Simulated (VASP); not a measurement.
# Al3Cu2 (Pm-3m) in VASP: a series of runs

Al3Cu2 is run at these levels: PBE; tasks: single point.

All numbers are computed with VASP 6.6.1; they aren't measurements. Logs are shortened: lines on timing, memory, paths and dates and some standing lists are left out, and cuts for length are marked.

## (1) The cell of the first run

Symmetry: Pm-3m, No. 221, cubic system. Conventional cell: a = 4.173 Å, b = 4.173 Å, c = 4.173 Å, α = 90.00°, β = 90.00°, γ = 90.00°. Within 2.8 Å of Al (site symmetry 4/mmm) lie 2 Cu at 2.09 Å. Within 3.9 Å of Cu (site symmetry m-3m) lie 12 Al at 2.95 Å and 8 Cu at 3.61 Å. Within 2.8 Å of Cu (site symmetry m-3m) lie 6 Al at 2.09 Å.

The cell was generated, and may not be a known phase.

## (2) Single point, PBE

INCAR reads:

```
PREC = Accurate
ENCUT = 600
EDIFF = 1E-6
ISMEAR = 0
SIGMA = 0.1
LREAL = F
LASPH = T
NELM = 120
ALGO = Normal
ISIF = 2
LWAVE = F
LCHARG = F
GGA = PE
NBANDS = 24
GGA_COMPAT = F
```

KPOINTS reads:

```
regular mesh
0
Gamma
  4 4 4
```

POSCAR reads:

```
Al3Cu2
1.0
    4.1731113500      0.0000000000      0.0000000000
    0.0000000000      4.1731113500      0.0000000000
    0.0000000000      0.0000000000      4.1731113500
Al Cu
3 2
Direct
    0.5000000000      0.0000000000      0.0000000000
    0.0000000000      0.5000000000      0.0000000000
    0.0000000000      0.0000000000      0.5000000000
    0.5000000000      0.5000000000      0.5000000000
    0.0000000000      0.0000000000      0.0000000000
```

Potentials or basis: VASP PAW PBE potentials, release 64 (Al, Cu).

Command:

```bash
$ cat potpaw_PBE.64/Al/POTCAR potpaw_PBE.64/Cu/POTCAR > POTCAR
$ mpirun -np 1 vasp_std > vasp.out
```

OUTCAR:

```text
PREC = Accurate
   ENCUT = 600
   EDIFF = 1E-6
   ISMEAR = 0
   LREAL = F
   LASPH = T
   NELM = 120
   ISIF = 2
   GGA = PE

 ion  position               nearest neighbor table
   1  0.500  0.000  0.000-   5 2.09   5 2.09   4 2.95   2 2.95   3 2.95   4 2.95   2 2.95   4 2.95
                             4 2.95   2 2.95   3 2.95   3 2.95   3 2.95   2 2.95
   2  0.000  0.500  0.000-   5 2.09   5 2.09   4 2.95   1 2.95   3 2.95   4 2.95   1 2.95   3 2.95
                             3 2.95   3 2.95   1 2.95   4 2.95   4 2.95   1 2.95
   3  0.000  0.000  0.500-   5 2.09   5 2.09   4 2.95   1 2.95   1 2.95   2 2.95   2 2.95   2 2.95
                             4 2.95   2 2.95   1 2.95   4 2.95   1 2.95   4 2.95
   4  0.500  0.500  0.500-   1 2.95   2 2.95   3 2.95   1 2.95   2 2.95   1 2.95   3 2.95   1 2.95
                             2 2.95   3 2.95   2 2.95   3 2.95
   5  0.000  0.000  0.000-   1 2.09   2 2.09   3 2.09   3 2.09   2 2.09   1 2.09

  LATTYP: Found a simple cubic cell.
 ALAT       =     4.1731113500

  Lattice vectors:

 A1 = (   4.1731113500,   0.0000000000,   0.0000000000)
 A2 = (   0.0000000000,   4.1731113500,   0.0000000000)
 A3 = (   0.0000000000,   0.0000000000,   4.1731113500)

Analysis of symmetry for initial positions (statically):
=====================================================================
 Subroutine PRICEL returns:
 Original cell was already a primitive cell.

 Routine SETGRP: Setting up the symmetry group for a
 simple cubic supercell.

 Subroutine GETGRP returns: Found 48 space group operations
 (whereof 48 operations were pure point group operations)
 out of a pool of 48 trial point group operations.

The static configuration has the point symmetry O_h .

Analysis of symmetry for dynamics (positions and initial velocities):
=====================================================================
 Subroutine PRICEL returns:
 Original cell was already a primitive cell.

 Routine SETGRP: Setting up the symmetry group for a
 simple cubic supercell.

 Subroutine GETGRP returns: Found 48 space group operations
 (whereof 48 operations were pure point group operations)
 out of a pool of 48 trial point group operations.

The dynamic configuration has the point symmetry O_h .

 Subroutine INISYM returns: Found 48 space group operations
 (whereof 48 operations are pure point group operations),
 and found     1 'primitive' translations

----------------------------------------------------------------------------------------

                                     Primitive cell

  volume of cell :      72.6741

  direct lattice vectors                    reciprocal lattice vectors
     4.173111350  0.000000000  0.000000000     0.239629360  0.000000000  0.000000000
     0.000000000  4.173111350  0.000000000     0.000000000  0.239629360  0.000000000
     0.000000000  0.000000000  4.173111350     0.000000000  0.000000000  0.239629360

  length of vectors
     4.173111350  4.173111350  4.173111350     0.239629360  0.239629360  0.239629360

  position of ions in fractional coordinates (direct lattice)
     0.500000000  0.000000000  0.000000000
     0.000000000  0.500000000  0.000000000
     0.000000000  0.000000000  0.500000000
     0.500000000  0.500000000  0.500000000
     0.000000000  0.000000000  0.000000000

  ion indices of the primitive-cell ions
   primitive index   ion index
                 1           1
                 2           2
                 3           3
                 4           4
                 5           5

----------------------------------------------------------------------------------------

 KPOINTS: regular mesh

Automatic generation of k-mesh.
 Grid dimensions read from file:
 generate k-points for:    4    4    4

 Generating k-lattice:

  Cartesian coordinates                     Fractional coordinates (reciprocal lattice)
     0.059907340  0.000000000  0.000000000     0.250000000  0.000000000  0.000000000
     0.000000000  0.059907340  0.000000000     0.000000000  0.250000000  0.000000000
     0.000000000  0.000000000  0.059907340     0.000000000  0.000000000  0.250000000

  Length of vectors
     0.059907340  0.059907340  0.059907340

  Shift w.r.t. Gamma in fractional coordinates (k-lattice)
     0.000000000  0.000000000  0.000000000

 Subroutine IBZKPT returns following result:
 ===========================================

 Found     10 irreducible k-points:

 Following reciprocal coordinates:
            Coordinates               Weight
  0.000000  0.000000  0.000000      1.000000
  0.250000  0.000000  0.000000      6.000000
  0.500000  0.000000  0.000000      3.000000
  0.250000  0.250000  0.000000     12.000000
  0.500000  0.250000  0.000000     12.000000
  0.500000  0.500000  0.000000      3.000000
  0.250000  0.250000  0.250000      8.000000
  0.500000  0.250000  0.250000     12.000000
  0.500000  0.500000  0.250000      6.000000
  0.500000  0.500000  0.500000      1.000000
   k-points           NKPTS =     10   k-points in BZ     NKDIM =     10   number of bands    NBANDS=     24
   number of dos      NEDOS =    301   number of ions     NIONS =      5
   total plane-waves  NPLWV =  46656
   dimension x,y,z NGX =    36 NGY =   36 NGZ =   36
   dimension x,y,z NGXF=    72 NGYF=   72 NGZF=   72
   ions per type =               3   2
   NGX,Y,Z   is equivalent  to a cutoff of  14.34, 14.34, 14.34 a.u.
   NGXF,Y,Z  is equivalent  to a cutoff of  28.68, 28.68, 28.68 a.u.
 SYSTEM =  unknown system
   PREC   = accura    normal or accurate (medium, high low for compatibility)
   ISTART =      0    job   : 0-new  1-cont  2-samecut
   ICHARG =      2    charge: 1-file 2-atom 10-const
   ISPIN  =      1    spin polarized calculation?
   LNONCOLLINEAR =      F non collinear calculations
   LSORBIT =      F    spin-orbit coupling
   LASPH  =      T    aspherical Exc in radial PAW
   ENCUT  =  600.0 eV  44.10 Ry    6.64 a.u.   8.33  8.33  8.33*2*pi/ulx,y,z
   NELM   =    120;   NELMIN=  2; NELMDL= -5     # of ELM steps
   EDIFF  = 0.1E-05   stopping-criterion for ELM
   LREAL  =      F    real-space projection
   EDIFFG = 0.1E-04   stopping-criterion for IOM
   NSW    =      0    number of steps for IOM
   IBRION =     -1    ionic relax: 0-MD 1-quasi-New 2-CG
   NFREE  =      0    steps in history (QN), initial steepest desc. (CG)
   ISIF   =      2    stress and relaxation
   ISYM   =      2    0-nonsym 1-usesym 2-fastsym
   POTIM  = 0.5000    time-step for ionic-motion
   TEBEG  =    0.0;   TEEND  =   0.0 temperature during run
   PSTRESS=    0.0 pullay stress
   NELECT =      31.0000    total number of electrons
   NUPDOWN=      -1.0000    fix difference up-down
   EMIN   =  10.00;   EMAX   =-10.00  energy-range for DOS
   EFERMI =   0.00;   METHOD = LEGACY
   ISMEAR =     0;   SIGMA  =   0.10  broadening in eV -4-tet -1-fermi 0-gaus
   EFERMI_NEDOS =   21; number of points for ismear=-14 and -15
   IALGO  =     38    algorithm
   IMIX   =      4    mixing-type and parameters
     AMIX     =   0.40;   BMIX     =  1.00
     AMIX_MAG =   1.60;   BMIX_MAG =  1.00
  volume/ion in A,a.u.               =      14.53        98.09
  Fermi-wavevector in a.u.,A,eV,Ry     =   1.232354  2.328811 20.663113  1.518696
  Thomas-Fermi vector in A             =   2.367127
   LORBIT       =      0    0 simple, 1 ext, 2 COOP (PROOUT), +10 PAW based schemes
   GGA     = PE    functional components
   LHFCALC =     F    Hartree Fock is set to
   AEXX    =    0.0000 exact exchange contribution
   IVDW    =     0    specifies the selected vdW correction
   LEPSILON=     F    determine dielectric tensor
   LRPA    =     F    only Hartree local field effects (RPA)
 non-spin polarized calculation
 Gauss-broadening in eV      SIGMA  =   0.10
  energy-cutoff  :      600.00
  volume of cell :       72.67
 maximum number of plane-waves:      2469
 NGX is ok and might be reduce to    36
   NGX = 17   NGY = 17   NGZ = 17

 number of electron      31.0000031 magnetization

 Free energy of the ion-electron system (eV)
  ---------------------------------------------------
  ext. energy  EPLUGINS =         0.00000000
  ---------------------------------------------------
  free energy    TOTEN  =       -15.35638116 eV

  energy without entropy =      -15.34287430  energy(sigma->0) =      -15.34962773

 E-fermi :   8.3454     XC(G=0): -10.8970

 val. band max:        8.2785205966   @ k =   0.5000   0.5000   0.2500
 cond. band min:       8.3667923401   @ k =   0.5000   0.0000   0.0000
 fundamental gap:      0.0882717435
 Fermi energy:         8.3453510996

 k-point     1 :       0.0000    0.0000    0.0000
  band No.  band energies     occupation
      1      -2.9985      2.00000
      2       1.1783      2.00000
      3       1.1783      2.00000
      4       2.0343      2.00000
      5       2.0343      2.00000
      6       2.0343      2.00000
[... 16 lines left out ...]
     23      13.2920      0.00000
     24      14.9325      0.00000

 k-point     2 :       0.2500    0.0000    0.0000
  band No.  band energies     occupation
      1      -2.5044      2.00000
      2       1.0827      2.00000
      3       1.2253      2.00000
      4       1.9660      2.00000
      5       1.9660      2.00000
      6       2.0458      2.00000
[... 16 lines left out ...]
     23      13.7283      0.00000
     24      15.2470      0.00000

 k-point     3 :       0.5000    0.0000    0.0000
  band No.  band energies     occupation
      1      -1.5697      2.00000
      2       0.0080      2.00000
      3       1.2731      2.00000
      4       1.6827      2.00000
      5       1.9048      2.00000
      6       1.9048      2.00000
[... 16 lines left out ...]
     23      15.7762      0.00000
     24      16.1720      0.00000

 k-point     4 :       0.2500    0.2500    0.0000
  band No.  band energies     occupation
      1      -2.0152      2.00000
      2       1.1913      2.00000
      3       1.2328      2.00000
      4       1.7524      2.00000
      5       1.9717      2.00000
      6       1.9768      2.00000
[... 16 lines left out ...]
     23      14.3998      0.00000
     24      15.5517      0.00000

 k-point     5 :       0.5000    0.2500    0.0000
  band No.  band energies     occupation
      1      -1.0969      2.00000
      2       0.4250      2.00000
      3       1.3198      2.00000
      4       1.6898      2.00000
      5       1.8260      2.00000
      6       1.9103      2.00000
[... 16 lines left out ...]
     23      13.6983      0.00000
     24      14.3334      0.00000

 k-point     6 :       0.5000    0.5000    0.0000
  band No.  band energies     occupation
      1      -0.2812      2.00000
      2       1.2460      2.00000
      3       1.4817      2.00000
      4       1.4817      2.00000
      5       1.6504      2.00000
      6       1.7174      2.00000
[... 16 lines left out ...]
     23      16.6603      0.00000
     24      16.6603      0.00000

 k-point     7 :       0.2500    0.2500    0.2500
  band No.  band energies     occupation
      1      -1.5280      2.00000
      2       1.3065      2.00000
      3       1.3065      2.00000
      4       1.7126      2.00000
      5       1.8446      2.00000
      6       1.8446      2.00000
[... 16 lines left out ...]
     23      15.0836      0.00000
     24      15.0836      0.00000

 k-point     8 :       0.5000    0.2500    0.2500
  band No.  band energies     occupation
      1      -0.6117      2.00000
      2       0.7889      2.00000
      3       1.3951      2.00000
      4       1.6974      2.00000
      5       1.7303      2.00000
      6       1.8491      2.00000
[... 16 lines left out ...]
     23      15.6785      0.00000
     24      16.8699      0.00000

 k-point     9 :       0.5000    0.5000    0.2500
  band No.  band energies     occupation
      1       0.2549      2.00000
      2       1.3996      2.00000
      3       1.5287      2.00000
      4       1.5287      2.00000
      5       1.6712      2.00000
      6       1.7220      2.00000
[... 16 lines left out ...]
     23      17.2099      0.00000
     24      17.2099      0.00000

 k-point    10 :       0.5000    0.5000    0.5000
  band No.  band energies     occupation
      1       1.3779      2.00000
      2       1.5557      2.00000
      3       1.5557      2.00000
      4       1.5557      2.00000
      5       1.7266      2.00000
      6       1.7266      2.00000
[... 16 lines left out ...]
     23      18.6171      0.00000
     24      18.6190      0.00000

------------------------ aborting loop because EDIFF is reached ----------------------------------------

  FORCE on cell =-STRESS in cart. coord.  units (eV):
  Direction    XX          YY          ZZ          XY          YZ          ZX
  --------------------------------------------------------------------------------------
  -------------------------------------------------------------------------------------
  Total       11.6656289     11.6656289     11.6656289     -0.0000000      0.0000000     -0.0000000
  in kB      257.1809647    257.1809647    257.1809647     -0.0000000      0.0000000     -0.0000000
  external PRESSURE =     257.1809647 kB  Pullay stress =       0.0000000 kB

 VOLUME and BASIS-vectors are now :
 -----------------------------------------------------------------------------
  energy-cutoff  :      600.00
  volume of cell :       72.67
      direct lattice vectors                 reciprocal lattice vectors
     4.173111350  0.000000000  0.000000000     0.239629360  0.000000000  0.000000000
     0.000000000  4.173111350  0.000000000     0.000000000  0.239629360  0.000000000
     0.000000000  0.000000000  4.173111350     0.000000000  0.000000000  0.239629360

 POSITION                                       TOTAL-FORCE (eV/Angst)
 -----------------------------------------------------------------------------------
      2.08656      0.00000      0.00000         0.000000      0.000000      0.000000
      0.00000      2.08656      0.00000         0.000000      0.000000      0.000000
      0.00000      0.00000      2.08656         0.000000      0.000000      0.000000
      2.08656      2.08656      2.08656         0.000000      0.000000      0.000000
      0.00000      0.00000      0.00000         0.000000      0.000000      0.000000
 -----------------------------------------------------------------------------------
    total drift:                                0.000000      0.000000      0.000000

  FREE ENERGIE OF THE ION-ELECTRON SYSTEM (eV)
  ---------------------------------------------------
  free  energy   TOTEN  =       -15.3563811594 eV

  energy  without entropy=      -15.3428743023  energy(sigma->0) =      -15.34962773
```

Run time: 14 s. Hardware: 1 thread of Intel Xeon 8481C, shared host; peak memory 0.21 GiB.

Results:

| Quantity | Value |
| --- | --- |
| Free energy | -15.3564 eV |
| Pressure | 25.7 GPa |
| Band gap on the k mesh | zero (an odd number of electrons rules out a gap without spin polarisation) |

Levels at points of the mesh, in eV from the Fermi level:
| k point | band 13 | band 14 | band 15 | band 16 | band 17 | band 18 |
| --- | --- | --- | --- | --- | --- | --- |
| (0.00, 0.00, 0.00) | -3.07 | -3.07 | -1.77 | 0.20 | 0.20 | 4.79 |
| (0.50, 0.00, 0.00) | -1.49 | -1.49 | 0.02 | 0.57 | 0.57 | 0.91 |
| (0.50, 0.50, 0.00) | -2.92 | -2.87 | -1.25 | 2.07 | 2.07 | 2.66 |
| (0.50, 0.50, 0.50) | -2.77 | -2.77 | -2.42 | -2.42 | -2.42 | -2.34 |

Caveat: the k points lie up to 0.38 Å⁻¹ apart, too coarse for converged energies and pressures of a metal.

## (3) Single point, PBE

This run uses another cell than the first one, of 18.42 Å³/atom.

INCAR reads:

```
PREC = Accurate
ENCUT = 600
EDIFF = 1E-6
ISMEAR = 0
SIGMA = 0.1
LREAL = False
LASPH = True
NELM = 120
ALGO = Normal
ISIF = 2
LWAVE = False
LCHARG = False
GGA = PE
NBANDS = 24
GGA_COMPAT = False
```

KPOINTS is that of step 2.

POSCAR: that of step 2 with these lines changed.

```diff
@@ -2,5 +2,5 @@
 1.0
-    4.1731113500      0.0000000000      0.0000000000
-    0.0000000000      4.1731113500      0.0000000000
-    0.0000000000      0.0000000000      4.1731113500
+    4.5158860285      0.0000000000      0.0000000000
+    0.0000000000      4.5158860285      0.0000000000
+    0.0000000000      0.0000000000      4.5158860285
 Al Cu
```

Potentials or basis: VASP PAW PBE potentials, release 64 (Al, Cu).

Command:

```bash
$ cat potpaw_PBE.64/Al/POTCAR potpaw_PBE.64/Cu/POTCAR > POTCAR
$ mpirun -np 1 vasp_std > vasp.out
```

Wall time 24 s (1 thread of Intel Xeon 8481C, shared host); peak memory 0.21 GiB.

The run converged. Its results:

```
Free energy            : -16.6426 eV
Pressure               : 0.5 GPa
Band gap on the k mesh : zero (an odd number of electrons rules out a gap without spin polarisation)
```

Levels at points of the mesh, in eV from the Fermi level:
| k point | band 13 | band 14 | band 15 | band 16 | band 17 | band 18 |
| --- | --- | --- | --- | --- | --- | --- |
| (0.00, 0.00, 0.00) | -2.34 | -2.34 | -1.46 | -0.21 | -0.21 | 4.16 |
| (0.50, 0.00, 0.00) | -1.16 | -1.16 | 0.24 | 0.25 | 0.38 | 0.82 |
| (0.50, 0.50, 0.00) | -2.27 | -2.22 | -0.84 | 1.67 | 1.89 | 1.89 |
| (0.50, 0.50, 0.50) | -2.04 | -2.04 | -1.98 | -1.98 | -1.98 | -1.73 |

The gap in the log of VASP goes by the Fermi energy; the results here count the filled bands.